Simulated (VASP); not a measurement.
Input of a VASP 6.6.1 run:

The input INCAR:

```
PREC     = Accurate       # precision mode
ENCUT    = 500            # plane-wave cutoff, eV
EDIFF    = 1E-6           # SCF threshold, eV
ISMEAR   = 0              # smearing method
SIGMA    = 0.022          # smearing width, eV
LREAL    = False          # projectors in reciprocal space
LASPH    = True           # aspherical terms in the spheres
NELM     = 120            # most SCF steps
ALGO     = Normal         # electronic algorithm
ISIF     = 2              # what is computed and relaxed
LWAVE    = False          # write WAVECAR
LCHARG   = False          # write CHGCAR
GGA      = PE             # functional
NBANDS   = 16             # bands
GGA_COMPAT= False
```

The input KPOINTS:

```
Automatic mesh
0
Gamma
  7 7 7
```

File POSCAR:

```
TaTe
1.0
    3.6169455900      0.0000000000      0.0000000000
    0.0000000000      3.6169455900      0.0000000000
    0.0000000000      0.0000000000      3.6169455900
Ta Te
1 1
Direct
    0.0000000000      0.0000000000      0.0000000000
    0.5000000000      0.5000000000      0.5000000000
```

Potentials or basis: VASP PAW PBE potentials, release 64 (Ta_pv, Te).

Run with:

```bash
$ cat potpaw_PBE.64/Ta_pv/POTCAR potpaw_PBE.64/Te/POTCAR > POTCAR
$ mpirun -np 1 vasp_std > vasp.out
```

(1) Predict the pressure.

(2) What does it give for the band gap on the k mesh?

Results:

(1) -16.6 GPa.

(2) zero (an odd number of electrons rules out a gap without spin polarisation).

Caveat: the cell stands under tension; spin-orbit coupling is left out, which moves the levels of the heavy elements; an odd number of electrons without spin polarisation forces a metal; a magnetic or distorted state may lie lower.

Run time: the PBE single point behind this (2 atoms in its input) took 7.3 s of wall time on one MPI rank of Intel Xeon 8481C. The host was shared with other jobs, which can slow a run.
